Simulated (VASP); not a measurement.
# CdS (F-43m) in VASP: single point with PBE

Aim: the single point of CdS with PBE.

Everything below comes from runs of VASP 6.6.1. Logs are shortened: lines on timing, memory, paths and dates and some standing lists are left out, and cuts for length are marked.

## (1) The cell of the first run

The structure is cubic, space group F-43m (No. 216). The conventional cell has a = 5.927 Å, b = 5.927 Å, c = 5.927 Å, α = 90.00°, β = 90.00°, γ = 90.00°. Cd (site symmetry -43m) has 4 S at 2.57 Å within 3.4 Å. Within 3.4 Å of S (site symmetry -43m) lie 4 Cd at 2.57 Å.

## (2) Single point, PBE

File INCAR:

```
ALGO = Normal
EDIFF = 1E-6
ENCUT = 500
GGA = PE
GGA_COMPAT = False
ISIF = 2
ISMEAR = 0
LASPH = True
LCHARG = True
LELF = True
LREAL = False
LVHAR = True
LWAVE = False
NBANDS = 16
NELM = 120
PREC = Accurate
SIGMA = 0.02
```

File KPOINTS:

```
k-points
0
Gamma
  8 8 8
```

File POSCAR:

```
CdS
1.0
    0.0000000000      2.9634773864      2.9634773864
    2.9634773864      0.0000000000      2.9634773864
    2.9634773864      2.9634773864      0.0000000000
Cd S
1 1
Direct
    0.0000000000      0.0000000000      0.0000000000
    0.2500000000      0.2500000000      0.2500000000
```

Potentials or basis: VASP PAW PBE potentials, release 64 (Cd, S).

On the command line:

```console
> cat potpaw_PBE.64/Cd/POTCAR potpaw_PBE.64/S/POTCAR > POTCAR
> mpirun -np 1 vasp_std > vasp.out
```

OUTCAR:

```text
EDIFF = 1E-6
   ENCUT = 500
   GGA = PE
   ISIF = 2
   ISMEAR = 0
   LASPH = True
   LREAL = False
   NELM = 120
   PREC = Accurate

 ion  position               nearest neighbor table
   1  0.000  0.000  0.000-   2 2.57   2 2.57   2 2.57   2 2.57
   2  0.250  0.250  0.250-   1 2.57   1 2.57   1 2.57   1 2.57

  LATTYP: Found a face centered cubic cell.
 ALAT       =     5.9269547728

  Lattice vectors:

 A1 = (   0.0000000000,   2.9634773864,   2.9634773864)
 A2 = (   2.9634773864,   0.0000000000,   2.9634773864)
 A3 = (   2.9634773864,   2.9634773864,   0.0000000000)

Analysis of symmetry for initial positions (statically):
=====================================================================
 Subroutine PRICEL returns:
 Original cell was already a primitive cell.

 Routine SETGRP: Setting up the symmetry group for a
 face centered cubic supercell.

 Subroutine GETGRP returns: Found 24 space group operations
 (whereof 24 operations were pure point group operations)
 out of a pool of 48 trial point group operations.

The static configuration has the point symmetry T_d .

Analysis of symmetry for dynamics (positions and initial velocities):
=====================================================================
 Subroutine PRICEL returns:
 Original cell was already a primitive cell.

 Routine SETGRP: Setting up the symmetry group for a
 face centered cubic supercell.

 Subroutine GETGRP returns: Found 24 space group operations
 (whereof 24 operations were pure point group operations)
 out of a pool of 48 trial point group operations.

The dynamic configuration has the point symmetry T_d .

 Subroutine INISYM returns: Found 24 space group operations
 (whereof 24 operations are pure point group operations),
 and found     1 'primitive' translations

----------------------------------------------------------------------------------------

                                     Primitive cell

  volume of cell :      52.0517

  direct lattice vectors                    reciprocal lattice vectors
     0.000000000  2.963477386  2.963477386    -0.168720707  0.168720707  0.168720707
     2.963477386  0.000000000  2.963477386     0.168720707 -0.168720707  0.168720707
     2.963477386  2.963477386  0.000000000     0.168720707  0.168720707 -0.168720707

  length of vectors
     4.190989912  4.190989912  4.190989912     0.292232837  0.292232837  0.292232837

[... 79 lines left out ...]
   NELM   =    120;   NELMIN=  2; NELMDL= -5     # of ELM steps
   EDIFF  = 0.1E-05   stopping-criterion for ELM
   LREAL  =      F    real-space projection
   EDIFFG = 0.1E-04   stopping-criterion for IOM
   NSW    =      0    number of steps for IOM
   IBRION =     -1    ionic relax: 0-MD 1-quasi-New 2-CG
   NFREE  =      0    steps in history (QN), initial steepest desc. (CG)
   ISIF   =      2    stress and relaxation
   ISYM   =      2    0-nonsym 1-usesym 2-fastsym
   POTIM  = 0.5000    time-step for ionic-motion
   TEBEG  =    0.0;   TEEND  =   0.0 temperature during run
   PSTRESS=    0.0 pullay stress
   NELECT =      18.0000    total number of electrons
   NUPDOWN=      -1.0000    fix difference up-down
   EMIN   =  10.00;   EMAX   =-10.00  energy-range for DOS
   EFERMI =   0.00;   METHOD = LEGACY
   ISMEAR =     0;   SIGMA  =   0.02  broadening in eV -4-tet -1-fermi 0-gaus
   EFERMI_NEDOS =   21; number of points for ismear=-14 and -15
   IALGO  =     38    algorithm
   IMIX   =      4    mixing-type and parameters
     AMIX     =   0.40;   BMIX     =  1.00
     AMIX_MAG =   1.60;   BMIX_MAG =  1.00
  volume/ion in A,a.u.               =      26.03       175.63
  Fermi-wavevector in a.u.,A,eV,Ry     =   1.149090  2.171465 17.965240  1.320408
  Thomas-Fermi vector in A             =   2.285762
   LORBIT       =      0    0 simple, 1 ext, 2 COOP (PROOUT), +10 PAW based schemes
   GGA     = PE    functional components
   LHFCALC =     F    Hartree Fock is set to
   AEXX    =    0.0000 exact exchange contribution
   IVDW    =     0    specifies the selected vdW correction
   LEPSILON=     F    determine dielectric tensor
   LRPA    =     F    only Hartree local field effects (RPA)
 non-spin polarized calculation
 Gauss-broadening in eV      SIGMA  =   0.02
  energy-cutoff  :      500.00
  volume of cell :       52.05
 maximum number of plane-waves:      1363
   NGX = 15   NGY = 15   NGZ = 15

 number of electron      18.0000001 magnetization

 Free energy of the ion-electron system (eV)
  ---------------------------------------------------
  ext. energy  EPLUGINS =         0.00000000
  ---------------------------------------------------
  free energy    TOTEN  =        -6.14712734 eV

  energy without entropy =       -6.14712734  energy(sigma->0) =       -6.14712734

 E-fermi :   1.0598     XC(G=0):  -8.9271

 val. band max:        0.9160633816   @ k =   0.0000   0.0000   0.0000
 cond. band min:       1.9591561922   @ k =   0.0000   0.0000   0.0000
 fundamental gap:      1.0430928106
 Fermi energy:         1.0597725933

 k-point     1 :       0.0000    0.0000    0.0000
  band No.  band energies     occupation
      1     -11.1714      2.00000
      2      -6.6516      2.00000
      3      -6.6516      2.00000
      4      -6.6516      2.00000
      5      -6.2346      2.00000
      6      -6.2346      2.00000
[... 433 lines left out ...]
      3      -6.4741      2.00000
      4      -6.2551      2.00000
      5      -6.2108      2.00000
      6      -5.7950      2.00000
[... 8 lines left out ...]
     15      13.0857      0.00000
     16      13.9285      0.00000

 [... further k-points ...]

------------------------ aborting loop because EDIFF is reached ----------------------------------------

  FORCE on cell =-STRESS in cart. coord.  units (eV):
  Direction    XX          YY          ZZ          XY          YZ          ZX
  --------------------------------------------------------------------------------------
  -------------------------------------------------------------------------------------
  Total        0.0893761      0.0893761      0.0893761      0.0000000      0.0000000     -0.0000000
  in kB        2.7510402      2.7510402      2.7510402      0.0000000      0.0000000     -0.0000000
  external PRESSURE =       2.7510402 kB  Pullay stress =       0.0000000 kB

 VOLUME and BASIS-vectors are now :
 -----------------------------------------------------------------------------
  energy-cutoff  :      500.00
  volume of cell :       52.05
      direct lattice vectors                 reciprocal lattice vectors
     0.000000000  2.963477386  2.963477386    -0.168720707  0.168720707  0.168720707
     2.963477386  0.000000000  2.963477386     0.168720707 -0.168720707  0.168720707
     2.963477386  2.963477386  0.000000000     0.168720707  0.168720707 -0.168720707

 POSITION                                       TOTAL-FORCE (eV/Angst)
 -----------------------------------------------------------------------------------
      0.00000      0.00000      0.00000         0.000000      0.000000     -0.000000
      1.48174      1.48174      1.48174        -0.000000     -0.000000      0.000000
 -----------------------------------------------------------------------------------
    total drift:                               -0.000000     -0.000000      0.000000

  FREE ENERGIE OF THE ION-ELECTRON SYSTEM (eV)
  ---------------------------------------------------
  free  energy   TOTEN  =        -6.1471273424 eV

  energy  without entropy=       -6.1471273424  energy(sigma->0) =       -6.14712734
```

OSZICAR:

```text
N       E                     dE             d eps       ncg     rms          rms(c)
DAV:   1     0.109121960077E+03    0.10912E+03   -0.88719E+03   928   0.993E+02
DAV:   2    -0.244393115102E+01   -0.11157E+03   -0.10502E+03  1128   0.252E+02
DAV:   3    -0.667457486978E+01   -0.42306E+01   -0.42234E+01  1184   0.517E+01
DAV:   4    -0.669983916020E+01   -0.25264E-01   -0.25262E-01  1136   0.392E+00
DAV:   5    -0.670018942880E+01   -0.35027E-03   -0.35027E-03  1176   0.436E-01    0.732E+00
DAV:   6    -0.616442322292E+01    0.53577E+00   -0.86538E-01  1384   0.112E+01    0.600E+00
DAV:   7    -0.614675296766E+01    0.17670E-01   -0.18477E-01  1136   0.293E+00    0.299E+00
DAV:   8    -0.614694900294E+01   -0.19604E-03   -0.16282E-02  1104   0.157E+00    0.271E-01
DAV:   9    -0.614690058183E+01    0.48421E-04   -0.18925E-03  1096   0.611E-01    0.613E-02
DAV:  10    -0.614704622491E+01   -0.14564E-03   -0.24491E-04  1144   0.148E-01    0.720E-02
DAV:  11    -0.614713439379E+01   -0.88169E-04   -0.14430E-04  1088   0.895E-02    0.263E-02
DAV:  12    -0.614712639578E+01    0.79980E-05   -0.22633E-05  1240   0.577E-02    0.930E-03
DAV:  13    -0.614712741846E+01   -0.10227E-05   -0.29618E-06  1096   0.103E-02    0.615E-03
DAV:  14    -0.614712734235E+01    0.76108E-07   -0.22625E-07   960   0.308E-03
   1 F= -.61471273E+01 E0= -.61471273E+01  d E =-.249619E-26
```

stdout:

```text
POSCAR found type information on POSCAR CdS
 POSCAR found :  2 types and       2 ions
 scaLAPACK will be used
 LDA part: xc-table for (Slater+PW92), standard interpolation
 POSCAR, INCAR and KPOINTS ok, starting setup
 FFT: planning ... GRIDC
 FFT: planning ... GRID_SOFT
 FFT: planning ... GRID
 WAVECAR not read
 entering main loop
```

Run time: 19 s. Hardware: 1 thread of Intel Xeon (Emerald Rapids), shared host; peak memory 0.18 GiB.

Results:

* Free energy: -6.1471 eV
* Pressure: 0.3 GPa
* Band gap on the k mesh: 1.04 eV
